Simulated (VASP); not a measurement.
# WSe2 in VASP: a series of runs

The runs below take WSe2 through single point, with PBE+D3(BJ).

Program: VASP 6.6.1. These are calculated values, not measurements. Logs are shortened: lines on timing, memory, paths and dates and some standing lists are left out, and cuts for length are marked.

## Step 1: The cell of the first run

The cell holds a slab with vacuum, 3 atoms: a = 3.154 Å, b = 3.154 Å, c = 32.000 Å, α = 90.00°, β = 90.00°, γ = 120.00°.

## Step 2: Single point, PBE+D3(BJ)

File INCAR:

```
PREC = Accurate ; ENCUT = 400
EDIFF = 1E-6 ; ISMEAR = 0
SIGMA = 0.02 ; LREAL = False
LASPH = True ; NELM = 120
ALGO = Normal ; ISIF = 2
LWAVE = False ; LCHARG = False
LDIPOL = True ; IDIPOL = 3
DIPOL = 0.5 0.5 0.500 ; GGA = PE
IVDW = 12 ; NBANDS = 20
GGA_COMPAT = False ; NELMDL = -8
```

File KPOINTS:

```
regular mesh
0
Gamma
  9 9 1
```

File POSCAR:

```
WSe2
1.0
    3.1540000000      0.0000000000      0.0000000000
   -1.5770000000      2.7314441235      0.0000000000
    0.0000000000      0.0000000000     32.0000000000
W Se
1 2
Direct
    0.0000000000      0.0000000000      0.5000000000
    0.3333333333      0.6666666667      0.5535468750
    0.3333333333      0.6666666667      0.4464531250
```

Potentials or basis: VASP PAW PBE potentials, release 64 (W_sv, Se).

Run with:

```bash
$ cat potpaw_PBE.64/W_sv/POTCAR potpaw_PBE.64/Se/POTCAR > POTCAR
$ mpirun -np 1 vasp_std > vasp.out
```

OUTCAR:

```text
PREC = Accurate
   ENCUT = 400
   EDIFF = 1E-6
   ISMEAR = 0
   LREAL = False
   LASPH = True
   NELM = 120
   ISIF = 2
   GGA = PE
   IVDW = 12
   NELMDL = -8
 IVDW          = 12

 ion  position               nearest neighbor table
   1  0.000  0.000  0.500-   2 2.50   3 2.50   2 2.50   3 2.50   2 2.50   3 2.50
   2  0.333  0.667  0.554-   1 2.50   1 2.50   1 2.50
   3  0.333  0.667  0.446-   1 2.50   1 2.50   1 2.50

  LATTYP: Found a hexagonal cell.
 ALAT       =     3.1540000000
 C/A-ratio  =    10.1458465441

  Lattice vectors:

 A1 = (   3.1540000000,   0.0000000000,   0.0000000000)
 A2 = (  -1.5770000000,   2.7314441235,   0.0000000000)
 A3 = (   0.0000000000,   0.0000000000,  32.0000000000)

Analysis of symmetry for initial positions (statically):
=====================================================================
 Subroutine PRICEL returns:
 Original cell was already a primitive cell.

 Routine SETGRP: Setting up the symmetry group for a
 hexagonal supercell.

 Subroutine GETGRP returns: Found 12 space group operations
 (whereof 12 operations were pure point group operations)
 out of a pool of 24 trial point group operations.

The static configuration has the point symmetry D_3h.

Analysis of symmetry for dynamics (positions and initial velocities):
=====================================================================
 Subroutine PRICEL returns:
 Original cell was already a primitive cell.

 Routine SETGRP: Setting up the symmetry group for a
 hexagonal supercell.

 Subroutine GETGRP returns: Found 12 space group operations
 (whereof 12 operations were pure point group operations)
 out of a pool of 24 trial point group operations.

The dynamic configuration has the point symmetry D_3h.

 Subroutine INISYM returns: Found 12 space group operations
 (whereof 12 operations are pure point group operations),
 and found     1 'primitive' translations

----------------------------------------------------------------------------------------

                                     Primitive cell

  volume of cell :     275.6792

  direct lattice vectors                    reciprocal lattice vectors
     3.154000000  0.000000000  0.000000000     0.317057705  0.183053351  0.000000000
    -1.577000000  2.731444124  0.000000000     0.000000000  0.366106702  0.000000000
     0.000000000  0.000000000 32.000000000     0.000000000  0.000000000  0.031250000

  length of vectors
     3.154000000  3.154000000 32.000000000     0.366106702  0.366106702  0.031250000

  position of ions in fractional coordinates (direct lattice)
     0.000000000  0.000000000  0.500000000
     0.333333333  0.666666667  0.553546875
     0.333333333  0.666666667  0.446453125

  ion indices of the primitive-cell ions
   primitive index   ion index
                 1           1
                 2           2
                 3           3

----------------------------------------------------------------------------------------

 KPOINTS: regular mesh

Automatic generation of k-mesh.
 Grid dimensions read from file:
 generate k-points for:    9    9    1

 Generating k-lattice:

  Cartesian coordinates                     Fractional coordinates (reciprocal lattice)
     0.035228634  0.020339261  0.000000000     0.111111111  0.000000000  0.000000000
     0.000000000  0.040678522  0.000000000     0.000000000  0.111111111  0.000000000
     0.000000000  0.000000000  0.031250000     0.000000000  0.000000000  1.000000000

  Length of vectors
     0.040678522  0.040678522  0.031250000

  Shift w.r.t. Gamma in fractional coordinates (k-lattice)
     0.000000000  0.000000000  0.000000000

 Subroutine IBZKPT returns following result:
 ===========================================

 Found     12 irreducible k-points:

 Following reciprocal coordinates:
            Coordinates               Weight
  0.000000  0.000000  0.000000      1.000000
  0.111111  0.000000  0.000000      6.000000
  0.222222  0.000000  0.000000      6.000000
  0.333333  0.000000  0.000000      6.000000
  0.444444  0.000000  0.000000      6.000000
  0.111111  0.111111  0.000000      6.000000
  0.222222  0.111111  0.000000     12.000000
  0.333333  0.111111  0.000000     12.000000
  0.444444  0.111111  0.000000      6.000000
  0.222222  0.222222  0.000000      6.000000
  0.333333  0.222222  0.000000     12.000000
  0.333333  0.333333  0.000000      2.000000
   k-points           NKPTS =     12   k-points in BZ     NKDIM =     12   number of bands    NBANDS=     20
   number of dos      NEDOS =    301   number of ions     NIONS =      3
   total plane-waves  NPLWV = 120960
   dimension x,y,z NGX =    24 NGY =   24 NGZ =  210
   dimension x,y,z NGXF=    48 NGYF=   48 NGZF=  420
   ions per type =               1   2
   NGX,Y,Z   is equivalent  to a cutoff of  12.65, 12.65, 10.91 a.u.
   NGXF,Y,Z  is equivalent  to a cutoff of  25.30, 25.30, 21.82 a.u.
 SYSTEM =  unknown system
   PREC   = accura    normal or accurate (medium, high low for compatibility)
   ISTART =      0    job   : 0-new  1-cont  2-samecut
   ICHARG =      2    charge: 1-file 2-atom 10-const
   ISPIN  =      1    spin polarized calculation?
   LNONCOLLINEAR =      F non collinear calculations
   LSORBIT =      F    spin-orbit coupling
   LASPH  =      T    aspherical Exc in radial PAW
   ENCUT  =  400.0 eV  29.40 Ry    5.42 a.u.   5.14  5.14 52.18*2*pi/ulx,y,z
   NELM   =    120;   NELMIN=  2; NELMDL= -8     # of ELM steps
   EDIFF  = 0.1E-05   stopping-criterion for ELM
   LREAL  =      F    real-space projection
   EDIFFG = 0.1E-04   stopping-criterion for IOM
   NSW    =      0    number of steps for IOM
   IBRION =     -1    ionic relax: 0-MD 1-quasi-New 2-CG
   NFREE  =      0    steps in history (QN), initial steepest desc. (CG)
   ISIF   =      2    stress and relaxation
   ISYM   =      2    0-nonsym 1-usesym 2-fastsym
   POTIM  = 0.5000    time-step for ionic-motion
   TEBEG  =    0.0;   TEEND  =   0.0 temperature during run
   PSTRESS=    0.0 pullay stress
   NELECT =      26.0000    total number of electrons
   NUPDOWN=      -1.0000    fix difference up-down
   EMIN   =  10.00;   EMAX   =-10.00  energy-range for DOS
   EFERMI =   0.00;   METHOD = LEGACY
   ISMEAR =     0;   SIGMA  =   0.02  broadening in eV -4-tet -1-fermi 0-gaus
   EFERMI_NEDOS =   21; number of points for ismear=-14 and -15
   IALGO  =     38    algorithm
   IMIX   =      4    mixing-type and parameters
     AMIX     =   0.40;   BMIX     =  1.00
     AMIX_MAG =   1.60;   BMIX_MAG =  1.00
  volume/ion in A,a.u.               =      91.89       620.13
  Fermi-wavevector in a.u.,A,eV,Ry     =   0.745186  1.408197  7.555342  0.555302
  Thomas-Fermi vector in A             =   1.840714
   LORBIT       =      0    0 simple, 1 ext, 2 COOP (PROOUT), +10 PAW based schemes
   GGA     = PE    functional components
   LHFCALC =     F    Hartree Fock is set to
   AEXX    =    0.0000 exact exchange contribution
   IVDW    =    12    specifies the selected vdW correction
   LEPSILON=     F    determine dielectric tensor
   LRPA    =     F    only Hartree local field effects (RPA)
 non-spin polarized calculation
 Gauss-broadening in eV      SIGMA  =   0.02
  energy-cutoff  :      400.00
  volume of cell :      275.68
 maximum number of plane-waves:      5040
 NGX is ok and might be reduce to    24
   NGX = 11   NGY = 11   NGZ =105

 dipolmoment           0.000000      0.000000      0.000000 electrons x Angstroem

 number of electron      25.9999998 magnetization

 dipolmoment           0.000000      0.000000     -0.000000 electrons x Angstroem

 Free energy of the ion-electron system (eV)
  ---------------------------------------------------
  ext. energy  EPLUGINS =         0.00000000
  ---------------------------------------------------
  free energy    TOTEN  =       -21.36047436 eV

  energy without entropy =      -21.36047436  energy(sigma->0) =      -21.36047436

 E-fermi :  -2.3380     XC(G=0):  -2.6500

 val. band max:       -2.5478620798   @ k =   0.3333   0.3333   0.0000
 cond. band min:      -0.9512212100   @ k =   0.2222   0.1111   0.0000
 fundamental gap:      1.5966408698
 Fermi energy:        -2.3380156241

 k-point     1 :       0.0000    0.0000    0.0000
  band No.  band energies     occupation
      1     -76.3875      2.00000
      2     -40.7422      2.00000
      3     -40.4627      2.00000
      4     -40.4627      2.00000
      5     -17.8200      2.00000
      6     -16.5609      2.00000
[... 12 lines left out ...]
     19       1.9887      0.00000
     20       2.4332      0.00000

 k-point     2 :       0.1111    0.0000    0.0000
  band No.  band energies     occupation
      1     -76.3852      2.00000
      2     -40.7339      2.00000
      3     -40.5060      2.00000
      4     -40.4727      2.00000
      5     -17.6017      2.00000
      6     -16.4417      2.00000
[... 12 lines left out ...]
     19       2.2631      0.00000
     20       2.6957      0.00000

 k-point     3 :       0.2222    0.0000    0.0000
  band No.  band energies     occupation
      1     -76.3796      2.00000
      2     -40.7128      2.00000
      3     -40.6143      2.00000
      4     -40.4980      2.00000
      5     -16.9932      2.00000
      6     -16.1107      2.00000
[... 12 lines left out ...]
     19       3.0144      0.00000
     20       3.4333      0.00000

 k-point     4 :       0.3333    0.0000    0.0000
  band No.  band energies     occupation
      1     -76.3731      2.00000
      2     -40.7351      2.00000
      3     -40.6886      2.00000
      4     -40.5267      2.00000
      5     -16.1523      2.00000
      6     -15.6652      2.00000
[... 153 lines left out ...]
 k-point    11 :       0.3333    0.2222    0.0000
  band No.  band energies     occupation
      1     -76.3671      2.00000
      2     -40.7694      2.00000
      3     -40.6660      2.00000
      4     -40.6333      2.00000
      5     -15.1488      2.00000
      6     -15.1315      2.00000
[... 12 lines left out ...]
     19       5.1913      0.00000
     20       5.7840      0.00000

 k-point    12 :       0.3333    0.3333    0.0000
  band No.  band energies     occupation
      1     -76.3659      2.00000
      2     -40.7304      2.00000
      3     -40.6986      2.00000
      4     -40.6618      2.00000
      5     -15.0127      2.00000
      6     -14.9394      2.00000
[... 12 lines left out ...]
     19       4.4058      0.00000
     20       6.1726      0.00000

------------------------ aborting loop because EDIFF is reached ----------------------------------------

 vacuum level on the upper side and lower side of the slab       (xc-potential included)        -0.006        -0.006

 Edisp (eV)   -1.09377

 E8    (eV) :    -0.5194

  FORCE on cell =-STRESS in cart. coord.  units (eV):
  Direction    XX          YY          ZZ          XY          YZ          ZX
  --------------------------------------------------------------------------------------
  -------------------------------------------------------------------------------------
  Total       4.46207     4.46207     1.58931     0.00000    -0.00000     0.00000
  in kB      25.93243    25.93243     9.23665     0.00000    -0.00000     0.00000
  external pressure =       20.37 kB  Pullay stress =        0.00 kB

 VOLUME and BASIS-vectors are now :
 -----------------------------------------------------------------------------
  energy-cutoff  :      400.00
  volume of cell :      275.68
      direct lattice vectors                 reciprocal lattice vectors
     3.154000000  0.000000000  0.000000000     0.317057705  0.183053351  0.000000000
    -1.577000000  2.731444124  0.000000000     0.000000000  0.366106702  0.000000000
     0.000000000  0.000000000 32.000000000     0.000000000  0.000000000  0.031250000

 POSITION                                       TOTAL-FORCE (eV/Angst)
 -----------------------------------------------------------------------------------
      0.00000      0.00000     16.00000        -0.000000      0.000000      0.000000
     -0.00000      1.82096     17.71350         0.000000     -0.000000      0.471708
     -0.00000      1.82096     14.28650         0.000000     -0.000000     -0.471708
 -----------------------------------------------------------------------------------
    total drift:                                0.000000     -0.000000     -0.000000

  FREE ENERGIE OF THE ION-ELECTRON SYSTEM (eV)
  ---------------------------------------------------
  free  energy   TOTEN  =       -22.4542452992 eV

  energy  without entropy=      -22.4542452992  energy(sigma->0) =      -22.45424530

 vacuum level on the upper side and lower side of the slab         2.397         2.397
```

It took 1.8 min on 1 thread of Intel Xeon 8481C, shared host; peak memory 0.35 GiB.

Results:

* Free energy: -22.4542 eV
* Largest force: 0.472 eV/Å
* Band gap on the k mesh: 1.60 eV (least direct gap 2.23 eV)
* Dispersion energy per atom: -0.365 eV

Forces in eV/Å, atoms in the order of the input:
```
W    0.000  0.000  0.000
Se   0.000  0.000  0.472
Se   0.000  0.000 -0.472
```

Caveat: spin-orbit coupling is left out, which moves the levels of the heavy elements.

## Step 3: Single point, PBE+D3(BJ)

This run uses another cell than the first one.

File INCAR:

```
  ALGO = Normal
  DIPOL = 0.5 0.5 0.500
  EDIFF = 1E-6
  ENCUT = 400
  GGA = PE
  GGA_COMPAT = False
  IDIPOL = 3
  ISIF = 2
  ISMEAR = 0
  IVDW = 12
  LASPH = True
  LCHARG = False
  LDIPOL = True
  LREAL = False
  LWAVE = False
  NBANDS = 20
  NELM = 120
  NELMDL = -8
  PREC = Accurate
  SIGMA = 0.02
```

File KPOINTS:

```
k-points
0
Gamma
  9 9 1
```

File POSCAR:

```
WSe2
1.0
    3.3300000000      0.0000000000      0.0000000000
   -1.6650000000      2.8838645946      0.0000000000
    0.0000000000      0.0000000000     32.0000000000
W Se
1 2
Direct
    0.0000000000      0.0000000000      0.5000000000
    0.3333333333      0.6666666667      0.5535468750
    0.3333333333      0.6666666667      0.4464531250
```

Potentials or basis: VASP PAW PBE potentials, release 64 (W_sv, Se).

Run with:

```bash
$ cat potpaw_PBE.64/W_sv/POTCAR potpaw_PBE.64/Se/POTCAR > POTCAR
$ mpirun -np 1 vasp_std > vasp.out
```

OUTCAR:

```text
EDIFF = 1E-6
   ENCUT = 400
   GGA = PE
   ISIF = 2
   ISMEAR = 0
   IVDW = 12
   LASPH = True
   LREAL = False
   NELM = 120
   NELMDL = -8
   PREC = Accurate
 IVDW          = 12

 ion  position               nearest neighbor table
   1  0.000  0.000  0.500-   2 2.58   3 2.58   2 2.58   3 2.58   2 2.58   3 2.58
   2  0.333  0.667  0.554-   1 2.58   1 2.58   1 2.58
   3  0.333  0.667  0.446-   1 2.58   1 2.58   1 2.58

  LATTYP: Found a hexagonal cell.
 ALAT       =     3.3300000000
 C/A-ratio  =     9.6096096096

  Lattice vectors:

 A1 = (   3.3300000000,   0.0000000000,   0.0000000000)
 A2 = (  -1.6650000000,   2.8838645946,   0.0000000000)
 A3 = (   0.0000000000,   0.0000000000,  32.0000000000)

Analysis of symmetry for initial positions (statically):
=====================================================================
 Subroutine PRICEL returns:
 Original cell was already a primitive cell.

 Routine SETGRP: Setting up the symmetry group for a
 hexagonal supercell.

 Subroutine GETGRP returns: Found 12 space group operations
 (whereof 12 operations were pure point group operations)
[... 161 lines left out ...]
 cond. band min:      -1.2781625233   @ k =   0.3333   0.3333   0.0000
 fundamental gap:      1.5839527100
 Fermi energy:        -2.5562993601

 k-point     1 :       0.0000    0.0000    0.0000
  band No.  band energies     occupation
      1     -77.0174      2.00000
      2     -41.2171      2.00000
      3     -41.1122      2.00000
      4     -41.1122      2.00000
      5     -17.4224      2.00000
      6     -16.3039      2.00000
[... 265 lines left out ...]
     19       3.4538      0.00000
     20       5.6636      0.00000

------------------------ aborting loop because EDIFF is reached ----------------------------------------

 vacuum level on the upper side and lower side of the slab       (xc-potential included)        -0.006        -0.006

 Edisp (eV)   -0.97756

 E8    (eV) :    -0.4643

  FORCE on cell =-STRESS in cart. coord.  units (eV):
  Direction    XX          YY          ZZ          XY          YZ          ZX
  --------------------------------------------------------------------------------------
  -------------------------------------------------------------------------------------
  Total      -1.94303    -1.94303    -2.39980     0.00000     0.00000    -0.00000
  in kB     -10.13028   -10.13028   -12.51169     0.00000     0.00000    -0.00000
  external pressure =      -10.92 kB  Pullay stress =        0.00 kB

 VOLUME and BASIS-vectors are now :
 -----------------------------------------------------------------------------
  energy-cutoff  :      400.00
  volume of cell :      307.30
      direct lattice vectors                 reciprocal lattice vectors
     3.330000000  0.000000000  0.000000000     0.300300300  0.173378459  0.000000000
    -1.665000000  2.883864595  0.000000000     0.000000000  0.346756918  0.000000000
     0.000000000  0.000000000 32.000000000     0.000000000  0.000000000  0.031250000

 POSITION                                       TOTAL-FORCE (eV/Angst)
 -----------------------------------------------------------------------------------
      0.00000      0.00000     16.00000         0.000000      0.000000      0.000000
     -0.00000      1.92258     17.71350        -0.000000      0.000000     -0.692869
     -0.00000      1.92258     14.28650         0.000000     -0.000000      0.692869
 -----------------------------------------------------------------------------------
    total drift:                                0.000000     -0.000000     -0.000000

  FREE ENERGIE OF THE ION-ELECTRON SYSTEM (eV)
  ---------------------------------------------------
  free  energy   TOTEN  =       -22.5785518885 eV

  energy  without entropy=      -22.5785518885  energy(sigma->0) =      -22.57855189

 vacuum level on the upper side and lower side of the slab         2.179         2.179
```

OSZICAR:

```text
N       E                     dE             d eps       ncg     rms          rms(c)
[... 17 lines left out ...]
DAV:  18    -0.216008180180E+02   -0.77437E-04   -0.70737E-06   620   0.105E-02    0.685E-03
DAV:  19    -0.216009154739E+02   -0.97456E-04   -0.43908E-06   548   0.654E-03    0.336E-03
DAV:  20    -0.216009638072E+02   -0.48333E-04   -0.10193E-06   508   0.351E-03    0.160E-03
DAV:  21    -0.216009786180E+02   -0.14811E-04   -0.35808E-07   504   0.191E-03    0.100E-03
DAV:  22    -0.216009894825E+02   -0.10864E-04   -0.37329E-07   464   0.164E-03    0.620E-04
DAV:  23    -0.216009915855E+02   -0.21030E-05   -0.42426E-08   428   0.605E-04    0.150E-04
DAV:  24    -0.216009930029E+02   -0.14174E-05   -0.36881E-08   376   0.393E-04    0.129E-04
DAV:  25    -0.216009934218E+02   -0.41890E-06   -0.53515E-09   344   0.242E-04
   1 F= -.22578552E+02 E0= -.22578552E+02  d E =-.800414-105
```

It took 2 min on 1 thread of Intel Xeon 8481C, shared host; peak memory 0.36 GiB.

What came out:

```yaml
Free_energy: -22.5786 eV
Largest_force: 0.693 eV/Å
Band_gap_on_the_k_mesh: 1.58 eV
Dispersion_energy_per_atom: -0.326 eV
```

Forces on the atoms (eV/Å):
```
W    0.000  0.000  0.000
Se   0.000  0.000 -0.693
Se   0.000  0.000  0.693
```

Caveat: spin-orbit coupling is left out, which moves the levels of the heavy elements.
